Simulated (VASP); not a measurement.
# AlNi2 (P3m1) in VASP: single point with r2SCAN

Aim: the single point of AlNi2 with r2SCAN.

Everything below comes from runs of VASP 6.6.1. Logs are shortened: lines on timing, memory, paths and dates and some standing lists are left out, and cuts for length are marked.

**1. The cell of the first run**

The structure is trigonal, space group P3m1 (No. 156). Conventional cell: a = 3.974 Å, b = 3.974 Å, c = 4.904 Å, α = 90.00°, β = 90.00°, γ = 120.00°. Within 3.2 Å of Al (site symmetry 3m) lie 11 Ni at 2.45 to 2.77 Å and 3 Al at 2.48 Å. Within 3.1 Å of Al (site symmetry 3m) lie 11 Ni at 2.37 to 2.96 Å and 3 Al at 2.48 Å. Within 3.1 Å of Ni (site symmetry 3m) lie 6 Al at 2.37 to 2.77 Å and 8 Ni at 2.43 to 2.93 Å. Within 3.1 Å of Ni (site symmetry 3m) lie 9 Ni at 2.37 to 2.93 Å and 5 Al at 2.43 to 2.77 Å. Ni (site symmetry 3m) has 5 Al at 2.45 to 2.75 Å and 9 Ni at 2.47 to 2.75 Å within 3.2 Å. Within 3.1 Å of Ni (site symmetry 3m) lie 8 Ni at 2.37 to 2.75 Å and 6 Al at 2.48 to 2.96 Å.

**2. Single point, r2SCAN**

Contents of POSCAR:

```
AlNi2
1.0
    3.9740030242      0.0000000000      0.0000000000
   -1.9870015121      3.4415875737      0.0000000000
    0.0000000000      0.0000000000      4.9042588200
Al Ni
2 4
Direct
    0.0000000000      0.0000000000      0.0000000000
    0.6666666667      0.3333333333      0.8101259400
    0.3333333333      0.6666666667      0.6851100400
    0.6666666667      0.3333333333      0.3148899600
    0.0000000000      0.0000000000      0.5000000000
    0.3333333333      0.6666666667      0.1898740600
```

Contents of INCAR.step1:

```
  PREC = Accurate
  ENCUT = 520
  ISMEAR = 0
  SIGMA = 0.1
  LREAL = False
  LASPH = True
  NELM = 100
  NBANDS = 32
  GGA = PE
  ALGO = Normal
  EDIFF = 1E-4
  LWAVE = True
  LCHARG = False
```

Contents of INCAR.step2:

```
  PREC = Accurate
  ENCUT = 520
  EDIFF = 1E-6
  ISMEAR = 0
  SIGMA = 0.1
  LREAL = False
  LASPH = True
  NELM = 100
  ALGO = Normal
  ISIF = 2
  LWAVE = False
  LCHARG = False
  METAGGA = R2SCAN
  LMIXTAU = True
  NBANDS = 32
  ISTART = 1
```

Contents of KPOINTS:

```
regular mesh
0
Gamma
  12 12 8
```

Potentials or basis: VASP PAW PBE potentials, release 64 (Al, Ni).

Command:

```sh
$ cat potpaw_PBE.64/Al/POTCAR potpaw_PBE.64/Ni/POTCAR > POTCAR
$ cp INCAR.step1 INCAR
$ mpirun -np 1 vasp_std > vasp.out
$ cp INCAR.step2 INCAR
$ mpirun -np 1 vasp_std > vasp.out
```

OUTCAR:

```text
PREC = Accurate
   ENCUT = 520
   EDIFF = 1E-6
   ISMEAR = 0
   LREAL = False
   LASPH = True
   NELM = 100
   ISIF = 2
   METAGGA = R2SCAN
   ISTART = 1

 ion  position               nearest neighbor table
   1  0.000  0.000  0.000-   5 2.45   5 2.45   6 2.48   2 2.48   2 2.48   6 2.48   2 2.48   6 2.48
                             4 2.77   3 2.77   3 2.77   4 2.77   3 2.77   4 2.77
   2  0.667  0.333  0.810-   3 2.37   3 2.37   3 2.37   4 2.43   4 2.48   1 2.48   1 2.48   1 2.48
                             5 2.75   5 2.75   5 2.75   6 2.96   6 2.96   6 2.96
   3  0.333  0.667  0.685-   2 2.37   2 2.37   2 2.37   6 2.43   5 2.47   5 2.47   5 2.47   6 2.48
                             1 2.77   1 2.77   1 2.77   4 2.93   4 2.93   4 2.93
   4  0.667  0.333  0.315-   6 2.37   6 2.37   6 2.37   2 2.43   5 2.47   5 2.47   5 2.47   2 2.48
                             1 2.77   1 2.77   1 2.77   3 2.93   3 2.93   3 2.93
   5  0.000  0.000  0.500-   1 2.45   1 2.45   4 2.47   3 2.47   4 2.47   3 2.47   4 2.47   3 2.47
                             6 2.75   2 2.75   2 2.75   6 2.75   2 2.75   6 2.75
   6  0.333  0.667  0.190-   4 2.37   4 2.37   4 2.37   3 2.43   3 2.48   1 2.48   1 2.48   1 2.48
                             5 2.75   5 2.75   5 2.75   2 2.96   2 2.96   2 2.96

  LATTYP: Found a hexagonal cell.
 ALAT       =     3.9740030242
 C/A-ratio  =     1.2340853266

  Lattice vectors:

 A1 = (   3.9740030242,   0.0000000000,   0.0000000000)
 A2 = (  -1.9870015121,   3.4415875737,   0.0000000000)
 A3 = (   0.0000000000,   0.0000000000,   4.9042588200)

Analysis of symmetry for initial positions (statically):
=====================================================================
 Subroutine PRICEL returns:
 Original cell was already a primitive cell.

 Routine SETGRP: Setting up the symmetry group for a
 hexagonal supercell.

 Subroutine GETGRP returns: Found  6 space group operations
 (whereof  6 operations were pure point group operations)
 out of a pool of 24 trial point group operations.

The static configuration has the point symmetry C_3v.

Analysis of symmetry for dynamics (positions and initial velocities):
=====================================================================
 Subroutine PRICEL returns:
 Original cell was already a primitive cell.

 Routine SETGRP: Setting up the symmetry group for a
 hexagonal supercell.

 Subroutine GETGRP returns: Found  6 space group operations
 (whereof  6 operations were pure point group operations)
 out of a pool of 24 trial point group operations.

The dynamic configuration has the point symmetry C_3v.

 Subroutine INISYM returns: Found  6 space group operations
 (whereof  6 operations are pure point group operations),
 and found     1 'primitive' translations

----------------------------------------------------------------------------------------

                                     Primitive cell

  volume of cell :      67.0750

  direct lattice vectors                    reciprocal lattice vectors
     3.974003024  0.000000000  0.000000000     0.251635440  0.145281789  0.000000000
    -1.987001512  3.441587574  0.000000000     0.000000000  0.290563578  0.000000000
     0.000000000  0.000000000  4.904258820     0.000000000  0.000000000  0.203904410

  length of vectors
     3.974003024  3.974003024  4.904258820     0.290563578  0.290563578  0.203904410

  position of ions in fractional coordinates (direct lattice)
     0.000000000  0.000000000  0.000000000
     0.666666667  0.333333333  0.810125940
     0.333333333  0.666666667  0.685110040
     0.666666667  0.333333333  0.314889960
     0.000000000  0.000000000  0.500000000
     0.333333333  0.666666667  0.189874060

  ion indices of the primitive-cell ions
   primitive index   ion index
                 1           1
                 2           2
                 3           3
                 4           4
                 5           5
                 6           6

----------------------------------------------------------------------------------------

 KPOINTS: regular mesh

Automatic generation of k-mesh.
 Grid dimensions read from file:
 generate k-points for:   12   12    8

 Generating k-lattice:

  Cartesian coordinates                     Fractional coordinates (reciprocal lattice)
     0.020969620  0.012106816  0.000000000     0.083333333  0.000000000  0.000000000
     0.000000000  0.024213632  0.000000000     0.000000000  0.083333333  0.000000000
     0.000000000  0.000000000  0.025488051     0.000000000  0.000000000  0.125000000

  Length of vectors
     0.024213632  0.024213632  0.025488051

  Shift w.r.t. Gamma in fractional coordinates (k-lattice)
     0.000000000  0.000000000  0.000000000

 Subroutine IBZKPT returns following result:
 ===========================================

 Found    131 irreducible k-points:

 Following reciprocal coordinates:
            Coordinates               Weight
  0.000000  0.000000  0.000000      1.000000
  0.083333 -0.000000  0.000000      6.000000
  0.166667  0.000000  0.000000      6.000000
  0.250000  0.000000  0.000000      6.000000
  0.333333  0.000000  0.000000      6.000000
  0.416667 -0.000000  0.000000      6.000000
[... 16 lines left out ...]
  0.166667  0.000000  0.125000      6.000000
  0.000000  0.166667  0.125000      6.000000
 [... further k-points ...]
   k-points           NKPTS =    131   k-points in BZ     NKDIM =    131   number of bands    NBANDS=     32
   number of dos      NEDOS =    301   number of ions     NIONS =      6
   total plane-waves  NPLWV =  32400
   dimension x,y,z NGX =    30 NGY =   30 NGZ =   36
   dimension x,y,z NGXF=    60 NGYF=   60 NGZF=   72
   ions per type =               2   4
   NGX,Y,Z   is equivalent  to a cutoff of  12.55, 12.55, 12.20 a.u.
   NGXF,Y,Z  is equivalent  to a cutoff of  25.10, 25.10, 24.41 a.u.
 SYSTEM =  unknown system
   PREC   = accura    normal or accurate (medium, high low for compatibility)
   ISTART =      1    job   : 0-new  1-cont  2-samecut
   ICHARG =      0    charge: 1-file 2-atom 10-const
   ISPIN  =      1    spin polarized calculation?
   LNONCOLLINEAR =      F non collinear calculations
   LSORBIT =      F    spin-orbit coupling
   LASPH  =      T    aspherical Exc in radial PAW
   ENCUT  =  520.0 eV  38.22 Ry    6.18 a.u.   7.39  7.39  9.12*2*pi/ulx,y,z
   NELM   =    100;   NELMIN=  2; NELMDL=  0     # of ELM steps
   EDIFF  = 0.1E-05   stopping-criterion for ELM
   LREAL  =      F    real-space projection
[... 7 lines left out ...]
   TEBEG  =    0.0;   TEEND  =   0.0 temperature during run
   PSTRESS=    0.0 pullay stress
   NELECT =      46.0000    total number of electrons
   NUPDOWN=      -1.0000    fix difference up-down
   EMIN   =  10.00;   EMAX   =-10.00  energy-range for DOS
   EFERMI =   0.00;   METHOD = LEGACY
   ISMEAR =     0;   SIGMA  =   0.10  broadening in eV -4-tet -1-fermi 0-gaus
   EFERMI_NEDOS =   21; number of points for ismear=-14 and -15
   IALGO  =     38    algorithm
   IMIX   =      4    mixing-type and parameters
     AMIX     =   0.40;   BMIX     =  1.00
     AMIX_MAG =   1.60;   BMIX_MAG =  1.00
  volume/ion in A,a.u.               =      11.18        75.44
  Fermi-wavevector in a.u.,A,eV,Ry     =   1.443690  2.728179 28.357821  2.084241
  Thomas-Fermi vector in A             =   2.562069
   LORBIT       =      0    0 simple, 1 ext, 2 COOP (PROOUT), +10 PAW based schemes
   METAGGA = R2SCAN    functional components
   LHFCALC =     F    Hartree Fock is set to
   AEXX    =    0.0000 exact exchange contribution
   IVDW    =     0    specifies the selected vdW correction
   LEPSILON=     F    determine dielectric tensor
   LRPA    =     F    only Hartree local field effects (RPA)
 non-spin polarized calculation
 Gauss-broadening in eV      SIGMA  =   0.10
  energy-cutoff  :      520.00
  volume of cell :       67.07
 maximum number of plane-waves:      1827
 NGX is ok and might be reduce to    30
   NGX = 15   NGY = 15   NGZ = 19

 number of electron      46.0000016 magnetization

 Free energy of the ion-electron system (eV)
  ---------------------------------------------------
  ext. energy  EPLUGINS =         0.00000000
  ---------------------------------------------------
  free energy    TOTEN  =       -63.02949794 eV

  energy without entropy =      -63.00754024  energy(sigma->0) =      -63.01851909

 E-fermi :  10.0198     XC(G=0): -13.6420

 val. band max:       10.0186286943   @ k =   0.2500   0.1667   0.1250
 cond. band min:      10.0243851174   @ k =   0.1667   0.1667   0.1250
 fundamental gap:      0.0057564230
 Fermi energy:        10.0198227156

 k-point     1 :       0.0000    0.0000    0.0000
  band No.  band energies     occupation
      1      -1.4128      2.00000
      2       4.3925      2.00000
      3       5.1631      2.00000
      4       6.2447      2.00000
      5       6.2447      2.00000
      6       6.4105      2.00000
[... 24 lines left out ...]
     31      18.3134      0.00000
     32      18.3135      0.00000

 k-point     2 :       0.0833   -0.0000    0.0000
  band No.  band energies     occupation
      1      -1.3199      2.00000
      2       4.4523      2.00000
      3       5.1800      2.00000
      4       6.1301      2.00000
      5       6.2340      2.00000
      6       6.3065      2.00000
[... 24 lines left out ...]
     31      17.9836      0.00000
     32      18.0439      0.00000
[... 733 lines left out ...]
     31      17.9048      0.00000
     32      18.7386      0.00000

 k-point    24 :       0.0000    0.1667    0.1250
  band No.  band energies     occupation
      1      -0.9534      2.00000
      2       3.9232      2.00000
      3       5.3907      2.00000
      4       6.0252      2.00000
      5       6.0796      2.00000
      6       6.2111      2.00000
[... 24 lines left out ...]
     31      16.8781      0.00000
     32      18.1614      0.00000

 [... further k-points ...]

------------------------ aborting loop because EDIFF is reached ----------------------------------------

  FORCE on cell =-STRESS in cart. coord.  units (eV):
  Direction    XX          YY          ZZ          XY          YZ          ZX
  --------------------------------------------------------------------------------------
  -------------------------------------------------------------------------------------
  Total        2.9365143      2.9365143     -0.9785866      0.0000000      0.0000000      0.0000000
  in kB       70.1426716     70.1426716    -23.3748834      0.0000000      0.0000000      0.0000000
  external PRESSURE =      38.9701533 kB  Pullay stress =       0.0000000 kB

 VOLUME and BASIS-vectors are now :
 -----------------------------------------------------------------------------
  energy-cutoff  :      520.00
  volume of cell :       67.07
      direct lattice vectors                 reciprocal lattice vectors
     3.974003024  0.000000000  0.000000000     0.251635440  0.145281789  0.000000000
    -1.987001512  3.441587574  0.000000000     0.000000000  0.290563578  0.000000000
     0.000000000  0.000000000  4.904258820     0.000000000  0.000000000  0.203904410

 POSITION                                       TOTAL-FORCE (eV/Angst)
 -----------------------------------------------------------------------------------
      0.00000      0.00000      0.00000        -0.000000      0.000000      1.475528
      1.98700      1.14720      3.97307         0.000000     -0.000000     -1.200424
     -0.00000      2.29439      3.35996        -0.000000      0.000000      0.003164
      1.98700      1.14720      1.54430        -0.000000      0.000000     -0.209069
      0.00000      0.00000      2.45213        -0.000000      0.000000      0.225942
     -0.00000      2.29439      0.93119         0.000000      0.000000     -0.295142
 -----------------------------------------------------------------------------------
    total drift:                               -0.000006      0.000004      0.000996

  FREE ENERGIE OF THE ION-ELECTRON SYSTEM (eV)
  ---------------------------------------------------
  free  energy   TOTEN  =       -63.0294979410 eV

  energy  without entropy=      -63.0075402355  energy(sigma->0) =      -63.01851909
```

It took 14 min on 1 thread of Intel Xeon Platinum 8488C (Sapphire Rapids), shared host; peak memory 0.34 GiB.

What came out:

* Free energy: -63.0295 eV
* Pressure: 3.9 GPa
* Largest force: 1.476 eV/Å
* Band gap on the k mesh: zero (bands 23 and 24 overlap by 3.30 eV)

Forces in eV/Å, atoms in the order of the input:
```
Al   0.000  0.000  1.476
Al   0.000  0.000 -1.200
Ni   0.000  0.000  0.003
Ni   0.000  0.000 -0.209
Ni   0.000  0.000  0.226
Ni   0.000  0.000 -0.295
```

Stress tensor (GPa, compression positive):
```
 7.01  0.00  0.00
 0.00  7.01  0.00
 0.00  0.00 -2.34
```

Caveat: the cell stands under pressure; the PAW data sets were made with another functional, which shifts forces and pressure a little. Spin polarisation is off, so any magnetic state and its effect on volume and gap are missing.
